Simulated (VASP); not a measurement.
# SnTe (Imm2) in VASP: further runs

SnTe is run at these levels: PBEsol; tasks: single point.

Program: VASP 6.6.1. These are calculated values, not measurements. Logs are shortened: lines on timing, memory, paths and dates and some standing lists are left out, and cuts for length are marked.

## (1) The cell of the first run

It takes space group Imm2 (No. 44, orthorhombic). Conventional cell: a = 5.098 Å, b = 5.115 Å, c = 7.222 Å, α = 90.00°, β = 90.00°, γ = 90.00°. Sn (site symmetry mm2) has 4 Te at 3.12 to 3.13 Å within 4.1 Å. Te (site symmetry mm2) has 4 Sn at 3.12 to 3.13 Å within 4.1 Å.

## (2) Single point, PBEsol

Contents of INCAR:

```
ALGO     = Normal         # electronic algorithm
EDIFF    = 1E-6           # SCF threshold, eV
ENCUT    = 500            # plane-wave cutoff, eV
GGA      = PS             # functional
GGA_COMPAT= F            
ISIF     = 2              # what is computed and relaxed
ISMEAR   = 0              # smearing method
LASPH    = T              # aspherical terms in the spheres
LCHARG   = T              # write CHGCAR
LELF     = T              # ELF
LREAL    = F              # projectors in reciprocal space
LVHAR    = T            
LWAVE    = F              # write WAVECAR
NBANDS   = 17             # bands
NELM     = 120            # most SCF steps
PREC     = Accurate       # precision mode
SIGMA    = 0.02           # smearing width, eV
```

Contents of KPOINTS:

```
k-points
0
Gamma
  6 6 6
```

Contents of POSCAR:

```
SnTe
1.0
   -0.0060185833      3.6111500000      3.6111500000
    3.6111500000     -0.0060185833      3.6111500000
    3.6051314167      3.6051314167      0.0000000000
Sn Te
1 1
Direct
    0.0000000000      0.0000000000      0.0000000000
    0.7500000000      0.7500000000      0.7500000000
```

Potentials or basis: VASP PAW PBE potentials, release 64 (Sn_d, Te).

Run with:

```sh
$ cat potpaw_PBE.64/Sn_d/POTCAR potpaw_PBE.64/Te/POTCAR > POTCAR
$ mpirun -np 1 vasp_std > vasp.out
```

OUTCAR:

```text
EDIFF = 1E-6
   ENCUT = 500
   GGA = PS
   ISIF = 2
   ISMEAR = 0
   LASPH = T
   LREAL = F
   NELM = 120
   PREC = Accurate

 ion  position               nearest neighbor table
   1  0.000  0.000  0.000-   2 3.12   2 3.12   2 3.13   2 3.13
   2  0.750  0.750  0.750-   1 3.12   1 3.12   1 3.13   1 3.13

  LATTYP: Found a body centered orthorhombic cell.
 ALAT       =     5.0984257436
 B/A-ratio  =     1.0033388981
 C/A-ratio  =     1.4165745199

  Lattice vectors:

 A1 = (   0.0060185833,  -3.6111500000,  -3.6111500000)
 A2 = (  -0.0060185833,   3.6111500000,  -3.6111500000)
 A3 = (   3.6111500000,  -0.0060185833,   3.6111500000)

Analysis of symmetry for initial positions (statically):
=====================================================================
 Subroutine PRICEL returns:
 Original cell was already a primitive cell.

 Routine SETGRP: Setting up the symmetry group for a
 body centered orthorhombic supercell.

 Subroutine GETGRP returns: Found  4 space group operations
 (whereof  4 operations were pure point group operations)
 out of a pool of  8 trial point group operations.

The static configuration has the point symmetry C_2v.

Analysis of symmetry for dynamics (positions and initial velocities):
=====================================================================
 Subroutine PRICEL returns:
 Original cell was already a primitive cell.

 Routine SETGRP: Setting up the symmetry group for a
 body centered orthorhombic supercell.

 Subroutine GETGRP returns: Found  4 space group operations
 (whereof  4 operations were pure point group operations)
 out of a pool of  8 trial point group operations.

The dynamic configuration has the point symmetry C_2v.

 Subroutine INISYM returns: Found  4 space group operations
 (whereof  4 operations are pure point group operations),
 and found     1 'primitive' translations

----------------------------------------------------------------------------------------

                                     Primitive cell

  volume of cell :      94.1815

  direct lattice vectors                    reciprocal lattice vectors
    -0.006018583  3.611150000  3.611150000    -0.138229665  0.138229665  0.138460047
     3.611150000 -0.006018583  3.611150000     0.138229665 -0.138229665  0.138460047
     3.605131417  3.605131417  0.000000000     0.138691199  0.138691199 -0.138460047

  length of vectors
     5.106940852  5.106940852  5.098425744     0.239553888  0.239553888  0.240086822

  position of ions in fractional coordinates (direct lattice)
     0.000000000  0.000000000  0.000000000
     0.750000000  0.750000000  0.750000000

  ion indices of the primitive-cell ions
   primitive index   ion index
                 1           1
                 2           2

----------------------------------------------------------------------------------------

 KPOINTS: k-points

Automatic generation of k-mesh.
 Grid dimensions read from file:
 generate k-points for:    6    6    6

 Generating k-lattice:

  Cartesian coordinates                     Fractional coordinates (reciprocal lattice)
    -0.023038277  0.023038277  0.023076675     0.166666667  0.000000000  0.000000000
     0.023038277 -0.023038277  0.023076675     0.000000000  0.166666667  0.000000000
     0.023115200  0.023115200 -0.023076675     0.000000000  0.000000000  0.166666667

  Length of vectors
     0.039925648  0.039925648  0.040014470

  Shift w.r.t. Gamma in fractional coordinates (k-lattice)
     0.000000000  0.000000000  0.000000000

 Subroutine IBZKPT returns following result:
 ===========================================

 Found     46 irreducible k-points:

 Following reciprocal coordinates:
            Coordinates               Weight
  0.000000  0.000000  0.000000      1.000000
  0.166667  0.000000  0.000000      4.000000
  0.333333  0.000000  0.000000      4.000000
  0.500000  0.000000  0.000000      2.000000
  0.166667  0.166667  0.000000      2.000000
  0.333333  0.166667  0.000000      4.000000
[... 16 lines left out ...]
 -0.166667  0.333333  0.166667      4.000000
  0.500000  0.500000  0.166667      4.000000
 [... further k-points ...]
   k-points           NKPTS =     46   k-points in BZ     NKDIM =     46   number of bands    NBANDS=     17
   number of dos      NEDOS =    301   number of ions     NIONS =      2
   total plane-waves  NPLWV =  64000
   dimension x,y,z NGX =    40 NGY =   40 NGZ =   40
   dimension x,y,z NGXF=    80 NGYF=   80 NGZF=   80
   ions per type =               1   1
   NGX,Y,Z   is equivalent  to a cutoff of  13.02, 13.02, 13.04 a.u.
   NGXF,Y,Z  is equivalent  to a cutoff of  26.04, 26.04, 26.09 a.u.
 SYSTEM =  unknown system
   PREC   = accura    normal or accurate (medium, high low for compatibility)
   ISTART =      0    job   : 0-new  1-cont  2-samecut
   ICHARG =      2    charge: 1-file 2-atom 10-const
   ISPIN  =      1    spin polarized calculation?
   LNONCOLLINEAR =      F non collinear calculations
   LSORBIT =      F    spin-orbit coupling
   LASPH  =      T    aspherical Exc in radial PAW
   ENCUT  =  500.0 eV  36.75 Ry    6.06 a.u.   9.31  9.31  9.30*2*pi/ulx,y,z
   NELM   =    120;   NELMIN=  2; NELMDL= -5     # of ELM steps
   EDIFF  = 0.1E-05   stopping-criterion for ELM
   LREAL  =      F    real-space projection
   EDIFFG = 0.1E-04   stopping-criterion for IOM
   NSW    =      0    number of steps for IOM
   IBRION =     -1    ionic relax: 0-MD 1-quasi-New 2-CG
   NFREE  =      0    steps in history (QN), initial steepest desc. (CG)
   ISIF   =      2    stress and relaxation
   ISYM   =      2    0-nonsym 1-usesym 2-fastsym
   POTIM  = 0.5000    time-step for ionic-motion
   TEBEG  =    0.0;   TEEND  =   0.0 temperature during run
   PSTRESS=    0.0 pullay stress
   NELECT =      20.0000    total number of electrons
   NUPDOWN=      -1.0000    fix difference up-down
   EMIN   =  10.00;   EMAX   =-10.00  energy-range for DOS
   EFERMI =   0.00;   METHOD = LEGACY
   ISMEAR =     0;   SIGMA  =   0.02  broadening in eV -4-tet -1-fermi 0-gaus
   EFERMI_NEDOS =   21; number of points for ismear=-14 and -15
   IALGO  =     38    algorithm
   IMIX   =      4    mixing-type and parameters
     AMIX     =   0.40;   BMIX     =  1.00
     AMIX_MAG =   1.60;   BMIX_MAG =  1.00
  volume/ion in A,a.u.               =      47.09       317.78
  Fermi-wavevector in a.u.,A,eV,Ry     =   0.976704  1.845703 12.979292  0.953951
  Thomas-Fermi vector in A             =   2.107344
   LORBIT       =      0    0 simple, 1 ext, 2 COOP (PROOUT), +10 PAW based schemes
   GGA     = PS    functional components
   LHFCALC =     F    Hartree Fock is set to
   AEXX    =    0.0000 exact exchange contribution
   IVDW    =     0    specifies the selected vdW correction
   LEPSILON=     F    determine dielectric tensor
   LRPA    =     F    only Hartree local field effects (RPA)
 non-spin polarized calculation
 Gauss-broadening in eV      SIGMA  =   0.02
  energy-cutoff  :      500.00
  volume of cell :       94.18
 maximum number of plane-waves:      2421
 NGX is ok and might be reduce to    40

 number of electron      19.9999999 magnetization

 Free energy of the ion-electron system (eV)
  ---------------------------------------------------
  ext. energy  EPLUGINS =         0.00000000
  ---------------------------------------------------
  free energy    TOTEN  =        -7.60180286 eV

  energy without entropy =       -7.60180286  energy(sigma->0) =       -7.60180286

 E-fermi :   2.9903     XC(G=0):  -7.6266

 val. band max:        2.8756970129   @ k =  -0.3333   0.1667   0.5000
 cond. band min:       3.1028551048   @ k =   0.5000   0.0000   0.5000
 fundamental gap:      0.2271580919
 Fermi energy:         2.9903352262

 k-point     1 :       0.0000    0.0000    0.0000
  band No.  band energies     occupation
      1     -18.6591      2.00000
      2     -18.6589      2.00000
      3     -18.6587      2.00000
      4     -18.6496      2.00000
      5     -18.6496      2.00000
      6      -8.5049      2.00000
[... 9 lines left out ...]
     16       9.4612      0.00000
     17      10.5632      0.00000

 k-point     2 :       0.1667    0.0000    0.0000
  band No.  band energies     occupation
      1     -18.6593      2.00000
      2     -18.6586      2.00000
      3     -18.6584      2.00000
      4     -18.6496      2.00000
      5     -18.6496      2.00000
      6      -8.3906      2.00000
[... 9 lines left out ...]
     16       8.9466      0.00000
     17      10.0763      0.00000

 k-point     3 :       0.3333    0.0000    0.0000
  band No.  band energies     occupation
      1     -18.6600      2.00000
      2     -18.6579      2.00000
      3     -18.6577      2.00000
      4     -18.6496      2.00000
      5     -18.6495      2.00000
      6      -8.1257      2.00000
[... 9 lines left out ...]
     16       9.0843      0.00000
     17      10.2903      0.00000

 k-point     4 :       0.5000    0.0000    0.0000
  band No.  band energies     occupation
      1     -18.6603      2.00000
      2     -18.6576      2.00000
      3     -18.6574      2.00000
      4     -18.6495      2.00000
      5     -18.6494      2.00000
      6      -7.9675      2.00000
[... 9 lines left out ...]
     16       9.8791      0.00000
     17       9.9001      0.00000
[... 343 lines left out ...]
      1     -18.6610      2.00000
      2     -18.6573      2.00000
      3     -18.6564      2.00000
      4     -18.6499      2.00000
      5     -18.6493      2.00000
      6      -7.8040      2.00000
[... 9 lines left out ...]
     16      10.1570      0.00000
     17      11.1901      0.00000

 k-point    23 :      -0.1667    0.3333    0.1667
  band No.  band energies     occupation
      1     -18.6609      2.00000
      2     -18.6572      2.00000
      3     -18.6567      2.00000
      4     -18.6499      2.00000
      5     -18.6492      2.00000
      6      -7.9236      2.00000
[... 9 lines left out ...]
     16      10.3191      0.00000
     17      11.3380      0.00000

 k-point    24 :       0.5000    0.5000    0.1667
  band No.  band energies     occupation
      1     -18.6617      2.00000
      2     -18.6565      2.00000
      3     -18.6564      2.00000
      4     -18.6501      2.00000
      5     -18.6490      2.00000
      6      -7.8051      2.00000
[... 9 lines left out ...]
     16      10.4287      0.00000
     17      11.7108      0.00000

 [... further k-points ...]
[... 5 lines left out ...]
  --------------------------------------------------------------------------------------
  -------------------------------------------------------------------------------------
  Total       -0.8086106     -0.8086106     -0.8084811     -0.0008678      0.0000000      0.0000000
  in kB      -13.7557615    -13.7557615    -13.7535588     -0.0147628      0.0000000      0.0000000
  external PRESSURE =     -13.7550273 kB  Pullay stress =       0.0000000 kB

 VOLUME and BASIS-vectors are now :
 -----------------------------------------------------------------------------
  energy-cutoff  :      500.00
  volume of cell :       94.18
      direct lattice vectors                 reciprocal lattice vectors
    -0.006018583  3.611150000  3.611150000    -0.138229665  0.138229665  0.138460047
     3.611150000 -0.006018583  3.611150000     0.138229665 -0.138229665  0.138460047
     3.605131417  3.605131417  0.000000000     0.138691199  0.138691199 -0.138460047

 POSITION                                       TOTAL-FORCE (eV/Angst)
 -----------------------------------------------------------------------------------
      0.00000      0.00000      0.00000        -0.000000     -0.000000      0.010563
      5.40770      5.40770      5.41672         0.000000      0.000000     -0.010563
 -----------------------------------------------------------------------------------
    total drift:                                0.000000      0.000000     -0.000027

  FREE ENERGIE OF THE ION-ELECTRON SYSTEM (eV)
  ---------------------------------------------------
  free  energy   TOTEN  =        -7.6018028564 eV

  energy  without entropy=       -7.6018028564  energy(sigma->0) =       -7.60180286
```

Run time: 96 s. Hardware: 1 thread of Intel Xeon 8481C, shared host; peak memory 0.27 GiB.

What came out:

* Free energy: -7.6018 eV
* Pressure: -1.4 GPa
* Largest force: 0.011 eV/Å
* Band gap on the k mesh: 0.23 eV (least direct gap 0.76 eV)

Forces in eV/Å, atoms in the order of the input:
```
Sn   0.000  0.000  0.011
Te   0.000  0.000 -0.011
```

Caveat: semilocal functionals underestimate gaps, and a narrow one can read as zero; the PAW data sets were made with another functional, which shifts forces and pressure a little; spin-orbit coupling is left out, which moves the levels of the heavy elements. A k mesh can miss the band edges.

## (3) Single point, PBEsol

Contents of INCAR:

```
SYSTEM = SnTe
PREC = Accurate
ENCUT = 500
EDIFF = 1E-6
ISMEAR = 0
SIGMA = 0.02
LREAL = .FALSE.
LASPH = .TRUE.
NELM = 120
ALGO = Normal
ISIF = 2
LWAVE = .FALSE.
LCHARG = .FALSE.
GGA = PS
NBANDS = 17
GGA_COMPAT = .FALSE.
```

Contents of KPOINTS:

```
regular mesh
0
G
  6 6 6
  0 0 0
```

Contents of POSCAR:

```
SnTe
1.0
    0.0060185833      3.6111500000      3.6111500000
    3.6111500000      0.0060185833      3.6111500000
    3.6171685833      3.6171685833      0.0000000000
Sn Te
1 1
Direct
    0.0000000000      0.0000000000      0.0000000000
    0.7500000000      0.7500000000      0.7500000000
```

Potentials or basis: VASP PAW PBE potentials, release 64 (Sn_d, Te).

Run with:

```sh
$ cat potpaw_PBE.64/Sn_d/POTCAR potpaw_PBE.64/Te/POTCAR > POTCAR
$ mpirun -np 1 vasp_std > vasp.out
```

Wall time 41 s (1 thread of Intel Xeon 8481C, shared host); peak memory 0.27 GiB.

It converged, with:

```yaml
Free_energy: -7.6018 eV
Pressure: -1.4 GPa
Largest_force: 0.011 eV/Å
Band_gap_on_the_k_mesh: 0.23 eV (least direct gap 0.76 eV)
```

Forces in eV/Å, atoms in the order of the input:
```
Sn   0.000  0.000 -0.011
Te   0.000  0.000  0.011
```

Levels at points of the mesh, in eV from the valence-band top:
```tsv
k point	band 8	band 9	band 10	band 11	band 12	band 13
(0.00, 0.00, 0.00)	-1.76	-1.76	-1.76	1.14	1.16	1.17
(0.50, 0.00, 0.00)	-2.30	-2.30	-1.91	1.95	1.96	3.55
(0.50, 0.50, 0.00)	-2.96	-2.95	-0.53	0.23	4.04	4.04
(0.00, 0.00, 0.50)	-2.30	-2.29	-1.90	1.95	1.97	3.53
(0.50, 0.00, 0.50)	-2.96	-2.96	-0.53	0.23	4.03	4.04
```

Caveat: semilocal functionals underestimate gaps, and a narrow one can read as zero; the PAW data sets were made with another functional, which shifts forces and pressure a little; spin-orbit coupling is left out, which moves the levels of the heavy elements.
